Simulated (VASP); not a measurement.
# Al4FeCo3 (P4/mmm) in VASP: further runs

Runs on Al4FeCo3. Level: PBE. Tasks: relaxation of shape and atoms at fixed volume, single point.

Program: VASP 6.6.1. These are calculated values, not measurements. Logs are shortened: lines on timing, memory, paths and dates and some standing lists are left out, and cuts for length are marked.

### 1 The cell of the first run

The structure is tetragonal, space group P4/mmm (No. 123). The conventional cell has a = 3.954 Å, b = 3.954 Å, c = 5.594 Å, α = 90.00°, β = 90.00°, γ = 90.00°. Within 3.2 Å of Al (site symmetry 2mm) lie 2 Fe at 2.41 Å and 6 Co at 2.41 to 2.43 Å and 6 Al at 2.77 to 2.83 Å. Within 3.2 Å of Fe (site symmetry 4/mmm) lie 8 Al at 2.41 Å and 6 Co at 2.80 Å. Co (site symmetry 4/mmm) has 8 Al at 2.43 Å and 4 Co at 2.80 Å and 2 Fe at 2.80 Å within 3.2 Å. Co (site symmetry 4/mmm) has 8 Al at 2.43 Å and 6 Co at 2.80 Å within 3.2 Å. Within 3.2 Å of Co (site symmetry 4/mmm) lie 8 Al at 2.41 Å and 4 Fe at 2.80 Å and 2 Co at 2.80 Å.

### 2 Relaxation of shape and atoms at fixed volume, PBE (10.93 Å³/atom)

Input file INCAR:

```
PREC     = Accurate       # precision mode
ENCUT    = 600            # plane-wave cutoff, eV
EDIFF    = 1E-7           # SCF threshold, eV
ISMEAR   = 0              # smearing method
SIGMA    = 0.1            # smearing width, eV
LREAL    = F              # projectors in reciprocal space
LASPH    = T              # aspherical terms in the spheres
NELM     = 80             # most SCF steps
ALGO     = Fast           # electronic algorithm
ISIF     = 4              # what is computed and relaxed
LWAVE    = F              # write WAVECAR
LCHARG   = F              # write CHGCAR
GGA      = PE             # functional
IBRION   = 2              # ionic algorithm
NSW      = 50             # ionic steps
EDIFFG   = -0.01          # ionic threshold
```

Input file KPOINTS:

```
regular mesh
0
Gamma
  10 10 8
```

Input file POSCAR:

```
Al4FeCo3
1.0
    3.9538891816      0.0000000000      0.0000000000
    0.0000000000      3.9538891816      0.0000000000
    0.0000000000      0.0000000000      5.5942928144
Al Fe Co
4 1 3
Direct
    0.0000000000      0.5000000000      0.7473052978
    0.0000000000      0.5000000000      0.2526947022
    0.5000000000      0.0000000000      0.7473052978
    0.5000000000      0.0000000000      0.2526947022
    0.0000000000      0.0000000000      0.5000000000
    0.0000000000      0.0000000000      0.0000000000
    0.5000000000      0.5000000000      0.0000000000
    0.5000000000      0.5000000000      0.5000000000
```

Potentials or basis: VASP PAW PBE potentials, release 64 (Al, Fe, Co).

The run is started by

```
cat potpaw_PBE.64/Al/POTCAR potpaw_PBE.64/Fe/POTCAR potpaw_PBE.64/Co/POTCAR > POTCAR
mpirun -np 1 vasp_std > vasp.out
```

OUTCAR:

```text
PREC = Accurate
   ENCUT = 600
   EDIFF = 1E-7
   ISMEAR = 0
   LREAL = F
   LASPH = T
   NELM = 80
   ISIF = 4
   GGA = PE
   IBRION = 2
   NSW = 50
   EDIFFG = -0.01

 ion  position               nearest neighbor table
   1  0.000  0.500  0.747-   5 2.41   8 2.41   5 2.41   8 2.41   7 2.43   6 2.43   7 2.43   6 2.43
                             2 2.77   3 2.80   3 2.80   3 2.80   3 2.80   2 2.83
   2  0.000  0.500  0.253-   5 2.41   8 2.41   5 2.41   8 2.41   7 2.43   6 2.43   7 2.43   6 2.43
                             1 2.77   4 2.80   4 2.80   4 2.80   4 2.80   1 2.83
   3  0.500  0.000  0.747-   5 2.41   8 2.41   8 2.41   5 2.41   7 2.43   7 2.43   6 2.43   6 2.43
                             4 2.77   1 2.80   1 2.80   1 2.80   1 2.80   4 2.83
   4  0.500  0.000  0.253-   5 2.41   8 2.41   8 2.41   5 2.41   7 2.43   7 2.43   6 2.43   6 2.43
                             3 2.77   2 2.80   2 2.80   2 2.80   2 2.80   3 2.83
   5  0.000  0.000  0.500-   1 2.41   2 2.41   3 2.41   4 2.41   1 2.41   2 2.41   3 2.41   4 2.41
                             8 2.80   8 2.80   8 2.80   8 2.80   6 2.80   6 2.80
   6  0.000  0.000  0.000-   1 2.43   2 2.43   3 2.43   4 2.43   1 2.43   2 2.43   3 2.43   4 2.43
                             7 2.80   7 2.80   7 2.80   7 2.80   5 2.80   5 2.80
   7  0.500  0.500  0.000-   1 2.43   2 2.43   3 2.43   4 2.43   3 2.43   4 2.43   1 2.43   2 2.43
                             6 2.80   6 2.80   6 2.80   6 2.80   8 2.80   8 2.80
   8  0.500  0.500  0.500-   1 2.41   2 2.41   3 2.41   4 2.41   3 2.41   4 2.41   1 2.41   2 2.41
                             5 2.80   5 2.80   5 2.80   5 2.80   7 2.80   7 2.80

  LATTYP: Found a simple tetragonal cell.
 ALAT       =     3.9538891816
 C/A-ratio  =     1.4148835634

  Lattice vectors:

 A1 = (   3.9538891816,   0.0000000000,   0.0000000000)
 A2 = (   0.0000000000,   3.9538891816,   0.0000000000)
 A3 = (   0.0000000000,   0.0000000000,   5.5942928144)

Analysis of symmetry for initial positions (statically):
=====================================================================
 Subroutine PRICEL returns:
 Original cell was already a primitive cell.

 Routine SETGRP: Setting up the symmetry group for a
 simple tetragonal supercell.

 Subroutine GETGRP returns: Found 16 space group operations
 (whereof 16 operations were pure point group operations)
 out of a pool of 16 trial point group operations.

The static configuration has the point symmetry D_4h.

Analysis of symmetry for dynamics (positions and initial velocities):
=====================================================================
 Subroutine PRICEL returns:
 Original cell was already a primitive cell.

 Routine SETGRP: Setting up the symmetry group for a
 simple tetragonal supercell.

 Subroutine GETGRP returns: Found 16 space group operations
 (whereof 16 operations were pure point group operations)
 out of a pool of 16 trial point group operations.

The dynamic configuration has the point symmetry D_4h.

 Subroutine INISYM returns: Found 16 space group operations
 (whereof 16 operations are pure point group operations),
 and found     1 'primitive' translations

----------------------------------------------------------------------------------------

                                     Primitive cell

  volume of cell :      87.4569

  direct lattice vectors                    reciprocal lattice vectors
     3.953889182  0.000000000  0.000000000     0.252915536  0.000000000  0.000000000
     0.000000000  3.953889182  0.000000000     0.000000000  0.252915536  0.000000000
     0.000000000  0.000000000  5.594292814     0.000000000  0.000000000  0.178753604

  length of vectors
     3.953889182  3.953889182  5.594292814     0.252915536  0.252915536  0.178753604

  position of ions in fractional coordinates (direct lattice)
     0.000000000  0.500000000  0.747305298
[... 113 lines left out ...]
  Thomas-Fermi vector in A             =   2.460039
   LORBIT       =      0    0 simple, 1 ext, 2 COOP (PROOUT), +10 PAW based schemes
   GGA     = PE    functional components
   LHFCALC =     F    Hartree Fock is set to
   AEXX    =    0.0000 exact exchange contribution
   IVDW    =     0    specifies the selected vdW correction
   LEPSILON=     F    determine dielectric tensor
   LRPA    =     F    only Hartree local field effects (RPA)
 conjugate gradient relaxation of ions
 non-spin polarized calculation
 RMM-DIIS sequential band-by-band and
 Gauss-broadening in eV      SIGMA  =   0.10
  energy-cutoff  :      600.00
  volume of cell :       87.46
 maximum number of plane-waves:      2950
 NGX is ok and might be reduce to    32

--------------------------------------- Ionic step        1  -------------------------------------------

 number of electron      46.9999985 magnetization

 Free energy of the ion-electron system (eV)
  ---------------------------------------------------
  ext. energy  EPLUGINS =         0.00000000
  ---------------------------------------------------
  free energy    TOTEN  =       -48.53951258 eV

  energy without entropy =      -48.52677337  energy(sigma->0) =      -48.53314298

------------------------ aborting loop because EDIFF is reached ----------------------------------------

  FORCE on cell =-STRESS in cart. coord.  units (eV):
  Direction    XX          YY          ZZ          XY          YZ          ZX
  --------------------------------------------------------------------------------------
  -------------------------------------------------------------------------------------
  Total        6.8747775      6.8747775      6.8721795      0.0000000     -0.0000000      0.0000000
  in kB      125.9432948    125.9432948    125.8957009      0.0000000     -0.0000000      0.0000000
  external PRESSURE =     125.9274302 kB  Pullay stress =       0.0000000 kB

 VOLUME and BASIS-vectors are now :
 -----------------------------------------------------------------------------
  energy-cutoff  :      600.00
  volume of cell :       87.46
      direct lattice vectors                 reciprocal lattice vectors
     3.953889182  0.000000000  0.000000000     0.252915536  0.000000000  0.000000000
     0.000000000  3.953889182  0.000000000     0.000000000  0.252915536  0.000000000
     0.000000000  0.000000000  5.594292814     0.000000000  0.000000000  0.178753604

 POSITION                                       TOTAL-FORCE (eV/Angst)
 -----------------------------------------------------------------------------------
      0.00000      1.97694      4.18064         0.000000     -0.000000      0.025351
      0.00000      1.97694      1.41365         0.000000      0.000000     -0.025351
      1.97694      0.00000      4.18064         0.000000     -0.000000      0.025351
      1.97694      0.00000      1.41365         0.000000     -0.000000     -0.025351
      0.00000      0.00000      2.79715         0.000000     -0.000000      0.000000
      0.00000      0.00000      0.00000         0.000000     -0.000000      0.000000
      1.97694      1.97694      0.00000         0.000000     -0.000000      0.000000
      1.97694      1.97694      2.79715         0.000000     -0.000000      0.000000
 -----------------------------------------------------------------------------------
    total drift:                                0.000000     -0.000000     -0.000000

  FREE ENERGIE OF THE ION-ELECTRON SYSTEM (eV)
  ---------------------------------------------------
  free  energy   TOTEN  =       -48.5395125814 eV

  energy  without entropy=      -48.5267733741  energy(sigma->0) =      -48.53314298

--------------------------------------- Ionic step        2  -------------------------------------------

 number of electron      46.9999985 magnetization

 Free energy of the ion-electron system (eV)
  ---------------------------------------------------
  ext. energy  EPLUGINS =         0.00000000
  ---------------------------------------------------
  free energy    TOTEN  =       -48.53958093 eV

  energy without entropy =      -48.52680821  energy(sigma->0) =      -48.53319457

 E-fermi :  10.4864     XC(G=0): -12.5435

 val. band max:       10.4835976985   @ k =   0.5000   0.0000   0.0000
 cond. band min:      10.4943497731   @ k =   0.1000   0.0000   0.2500
 fundamental gap:      0.0107520746
 Fermi energy:        10.4864408966

 k-point     1 :       0.0000    0.0000    0.0000
  band No.  band energies     occupation
      1      -0.5749      2.00000
      2       3.8998      2.00000
      3       3.9750      2.00000
      4       5.3373      2.00000
      5       6.6548      2.00000
      6       6.6548      2.00000
[... 733 lines left out ...]
     27      13.0773      0.00000
     28      13.9642      0.00000

 [... further k-points ...]

------------------------ aborting loop because EDIFF is reached ----------------------------------------

  FORCE on cell =-STRESS in cart. coord.  units (eV):
  Direction    XX          YY          ZZ          XY          YZ          ZX
  --------------------------------------------------------------------------------------
  -------------------------------------------------------------------------------------
  Total        6.8689135      6.8689135      6.8659372      0.0000000      0.0000000      0.0000000
  in kB      125.8358689    125.8358689    125.7813441      0.0000000      0.0000000      0.0000000
  external PRESSURE =     125.8176940 kB  Pullay stress =       0.0000000 kB

 VOLUME and BASIS-vectors are now :
 -----------------------------------------------------------------------------
  energy-cutoff  :      600.00
  volume of cell :       87.46
      direct lattice vectors                 reciprocal lattice vectors
     3.953909830  0.000000000  0.000000000     0.252914215  0.000000000  0.000000000
     0.000000000  3.953909830  0.000000000     0.000000000  0.252914215  0.000000000
    -0.000000000 -0.000000000  5.594234385     0.000000000  0.000000000  0.178755471

 POSITION                                       TOTAL-FORCE (eV/Angst)
 -----------------------------------------------------------------------------------
     -0.00000      1.97695      4.18182        -0.000000     -0.000000      0.002189
     -0.00000      1.97695      1.41241         0.000000      0.000000     -0.002189
      1.97695      3.95391      4.18182        -0.000000     -0.000000      0.002189
      1.97695      3.95391      1.41241         0.000000      0.000000     -0.002189
     -0.00000      3.95391      2.79712        -0.000000      0.000000      0.000000
      0.00000      3.95391      0.00000        -0.000000      0.000000      0.000000
      1.97695      1.97695      0.00000         0.000000      0.000000      0.000000
      1.97695      1.97695      2.79712        -0.000000      0.000000      0.000000
 -----------------------------------------------------------------------------------
    total drift:                                0.000000     -0.000000     -0.000000

  FREE ENERGIE OF THE ION-ELECTRON SYSTEM (eV)
  ---------------------------------------------------
  free  energy   TOTEN  =       -48.5395809296 eV

  energy  without entropy=      -48.5268082071  energy(sigma->0) =      -48.53319457

 reached required accuracy - stopping structural energy minimisation
```

It took 15 min on 1 thread of Intel Xeon 8259CL, shared host; peak memory 0.46 GiB.

What came out:

```yaml
Free_energy: -48.5396 eV
Energy_gained_by_relaxing: 0.0 meV/atom
Ionic_steps: 2
Pressure_after_relaxing: 12.6 GPa
Band_gap_on_the_k_mesh: zero (an odd number of electrons rules out a gap without spin polarisation)
```

Forces in eV/Å, atoms in the order of the input:
```
Al   0.000  0.000  0.002
Al   0.000  0.000 -0.002
Al   0.000  0.000  0.002
Al   0.000  0.000 -0.002
Fe   0.000  0.000  0.000
Co   0.000  0.000  0.000
Co   0.000  0.000  0.000
Co   0.000  0.000  0.000
```

Final structure:
```yaml
crystal:
  lattice:
    - [3.95391, 0.00000, 0.00000]
    - [0.00000, 3.95391, 0.00000]
    - [0.00000, 0.00000, 5.59423]
  atoms:
    - { symbol: Al, position: [0.00000, 0.50000, 0.74752] }
    - { symbol: Al, position: [0.00000, 0.50000, 0.25248] }
    - { symbol: Al, position: [0.50000, 0.00000, 0.74752] }
    - { symbol: Al, position: [0.50000, 0.00000, 0.25248] }
    - { symbol: Fe, position: [0.00000, 0.00000, 0.50000] }
    - { symbol: Co, position: [0.00000, 0.00000, 0.00000] }
    - { symbol: Co, position: [0.50000, 0.50000, 0.00000] }
    - { symbol: Co, position: [0.50000, 0.50000, 0.50000] }
```

Caveat: the run has no spin polarisation. Spin polarisation is off, so any magnetic state and its effect on volume and gap are missing.

### 3 Single point, PBE (11.28 Å³/atom)

This run uses another cell than the first one, of 11.28 Å³/atom.

Input file INCAR:

```
ALGO = Fast
EDIFF = 1E-6
ENCUT = 520
GGA = PE
ISIF = 2
ISMEAR = 0
LASPH = T
LCHARG = F
LREAL = F
LWAVE = F
NBANDS = 34
NELM = 60
PREC = Accurate
SIGMA = 0.1
```

Input file KPOINTS:

```
k-points
0
Gamma
  10 10 8
```

Edit POSCAR of step 2 so:

```diff
@@ -2,5 +2,5 @@
 1.0
-    3.9538891816      0.0000000000      0.0000000000
-    0.0000000000      3.9538891816      0.0000000000
-    0.0000000000      0.0000000000      5.5942928144
+    3.9955121265      0.0000000000      0.0000000000
+    0.0000000000      3.9955121265      0.0000000000
+    0.0000000000      0.0000000000      5.6531844350
 Al Fe Co
```

Potentials or basis: VASP PAW PBE potentials, release 64 (Al, Fe, Co).

The run is started by

```
cat potpaw_PBE.64/Al/POTCAR potpaw_PBE.64/Fe/POTCAR potpaw_PBE.64/Co/POTCAR > POTCAR
mpirun -np 1 vasp_std > vasp.out
```

Run time: 4.3 min. Hardware: 1 thread of AMD EPYC 9R45 (Zen 5), shared host; peak memory 0.38 GiB.

The run converged. Its results:

```
Free energy            : -48.6991 eV
Pressure               : 5.8 GPa
Largest force          : 0.012 eV/Å
Band gap on the k mesh : zero (an odd number of electrons rules out a gap without spin polarisation)
```

Forces on the atoms (eV/Å):
```
Al   0.000  0.000  0.012
Al   0.000  0.000 -0.012
Al   0.000  0.000  0.012
Al   0.000  0.000 -0.012
Fe   0.000  0.000  0.000
Co   0.000  0.000  0.000
Co   0.000  0.000  0.000
Co   0.000  0.000  0.000
```

Levels at points of the mesh, in eV from the Fermi level:
| k point | band 20 | band 21 | band 22 | band 23 | band 24 | band 25 | band 26 | band 27 | band 28 | band 29 |
| --- | --- | --- | --- | --- | --- | --- | --- | --- | --- | --- |
| (0.00, 0.00, 0.00) | -0.30 | -0.11 | 0.04 | 0.21 | 0.58 | 0.81 | 2.81 | 2.81 | 2.81 | 3.07 |
| (0.50, 0.00, 0.00) | -0.83 | -0.82 | -0.55 | -0.31 | 0.00 | 0.57 | 1.01 | 2.12 | 2.32 | 3.88 |
| (0.50, 0.50, 0.00) | -1.11 | -1.11 | -0.74 | -0.20 | -0.20 | 0.09 | 0.27 | 0.78 | 0.85 | 3.05 |
| (0.00, 0.00, 0.50) | -0.12 | 0.04 | 0.55 | 0.55 | 0.57 | 0.73 | 0.73 | 1.94 | 2.17 | 2.88 |
| (0.50, 0.00, 0.50) | -1.32 | -1.04 | -1.02 | -1.01 | -0.77 | 3.36 | 3.40 | 3.42 | 3.45 | 3.49 |
| (0.50, 0.50, 0.50) | -0.90 | -0.90 | -0.76 | -0.48 | -0.48 | 0.40 | 0.42 | 0.82 | 1.02 | 5.88 |

Caveat: the cell stands under pressure; the run has no spin polarisation. Spin polarisation is off, so any magnetic state and its effect on volume and gap are missing.

### 4 Single point, PBE, collinear spin, ferromagnetic start

This run uses another cell than the first one, of 11.63 Å³/atom.

Input file INCAR:

```
SYSTEM = Al4FeCo3
  PREC = Accurate
  ENCUT = 520
  EDIFF = 1E-6
  ISMEAR = 0
  SIGMA = 0.1
  LREAL = .False.
  LASPH = .True.
  NELM = 150
  ALGO = Normal
  ISIF = 2
  LWAVE = .False.
  LCHARG = .False.
  ISPIN = 2
  MAGMOM = 0 0 0 0 4 3 3 3
  LORBIT = 11
  LMAXMIX = 4
  GGA = PE
  NBANDS = 38
```

Input file KPOINTS:

```
Automatic mesh
0
Gamma
  4 4 4
  0 0 0
```

Input file POSCAR:

```
Al4FeCo3
1.0
    4.0361279000      0.0000000000      0.0000000000
    0.0000000000      4.0361279000      0.0000000000
    0.0000000000      0.0000000000      5.7113199000
Al Fe Co
4 1 3
Direct
    0.0000000000      0.5000000000      0.7471940000
    0.0000000000      0.5000000000      0.2528060000
    0.5000000000      0.0000000000      0.7471940000
    0.5000000000      0.0000000000      0.2528060000
    0.0000000000      0.0000000000      0.5000000000
    0.0000000000      0.0000000000      0.0000000000
    0.5000000000      0.5000000000      0.0000000000
    0.5000000000      0.5000000000      0.5000000000
```

The run is started by

```
cat potpaw_PBE.64/Al/POTCAR potpaw_PBE.64/Fe/POTCAR potpaw_PBE.64/Co/POTCAR > POTCAR
mpirun -np 1 vasp_std > vasp.out
```

Run time: 96 s. Hardware: 1 thread of AMD EPYC 9R45 (Zen 5), shared host; peak memory 0.25 GiB.

Results (log left out):

```
Free energy                                           : -48.7574 eV
Pressure                                              : -0.1 GPa
Largest force                                         : 0.007 eV/Å
Net moment                                            : 0.00 μB per cell
Valence electrons inside the program's atomic spheres : Al 0.83; Fe 7.50; Co 8.42, 8.46 (each value once)
```

Forces in eV/Å, atoms in the order of the input:
```
Al   0.000  0.000 -0.007
Al   0.000  0.000  0.007
Al   0.000  0.000 -0.007
Al   0.000  0.000  0.007
Fe   0.000  0.000  0.000
Co   0.000  0.000  0.000
Co   0.000  0.000  0.000
Co   0.000  0.000  0.000
```

Stress tensor (GPa, compression positive):
```
-0.27  0.00  0.00
 0.00 -0.27  0.00
 0.00  0.00  0.12
```

Levels at points of the mesh, in eV from the Fermi level:
Spin up:
```csv
k point,band 22,band 23,band 24,band 25,band 26,band 27
"(0.00, 0.00, 0.00)",0.03,0.22,0.57,0.79,2.81,2.81
"(0.50, 0.00, 0.00)",-0.50,-0.28,0.03,0.55,0.99,2.06
"(0.50, 0.50, 0.00)",-0.69,-0.17,-0.17,0.10,0.26,0.76
"(0.00, 0.00, 0.50)",0.56,0.56,0.56,0.75,0.75,1.87
"(0.50, 0.00, 0.50)",-0.96,-0.95,-0.71,3.28,3.32,3.34
"(0.50, 0.50, 0.50)",-0.71,-0.43,-0.43,0.37,0.39,0.80
```
Spin down:
```tsv
k point	band 22	band 23	band 24	band 25	band 26	band 27
(0.00, 0.00, 0.00)	0.03	0.22	0.57	0.80	2.81	2.81
(0.50, 0.00, 0.00)	-0.50	-0.28	0.03	0.55	0.99	2.06
(0.50, 0.50, 0.00)	-0.69	-0.17	-0.17	0.09	0.26	0.76
(0.00, 0.00, 0.50)	0.56	0.56	0.56	0.75	0.75	1.87
(0.50, 0.00, 0.50)	-0.96	-0.95	-0.71	3.28	3.32	3.34
(0.50, 0.50, 0.50)	-0.71	-0.42	-0.42	0.37	0.39	0.80
```

Caveat: the k points lie up to 0.39 Å⁻¹ apart; the moments typed at the start vanished in this run.

(Part 1 of 2 ends here.)

The gap in the log of VASP goes by the Fermi energy; the results here count the filled bands.